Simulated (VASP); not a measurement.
Runs of VASP 6.6.1 on S. The structure is that of space group Pm-3m (No. 221), or close to it. The cells are those of the table. This isn't the form of S at room conditions, which is orthorhombic, of S8 rings.

```tsv
cell	gap on the mesh (eV)	pressure (GPa)
a = 2.598 Å, 1 atom	none	-1.7
a = 2.546 Å, 1 atom	none	3.5
a = 2.615 Å, 1 atom	none	-3.2
a = 2.563 Å, 1 atom	none	(b)
a = 2.581 Å, 1 atom	none	(a)
```

Alike in all rows: task single point; level PBE; potentials or basis VASP PAW PBE potentials, release 64 (S); no spin polarisation; k mesh 16 × 16 × 16; cutoff (eV) 520; smearing fermi-dirac 0.08 eV.

**Question.** Fill in the values left out.

**Answer.** (a) -0.1; (b) 1.6.

Caveats: the cell stands under pressure (at least some runs); the cell stands under tension (at least some runs).

A gap of «none» marks levels without a gap at the run's occupations.

Timing: 5 timed runs behind this (PBE single point) needed 22 to 25 s of wall time each (median 24 s), on one MPI rank of Intel Xeon 8259CL. Launch command: `mpirun -np 1 vasp_std > vasp.out`. The hosts were shared with other jobs, which can slow a run.
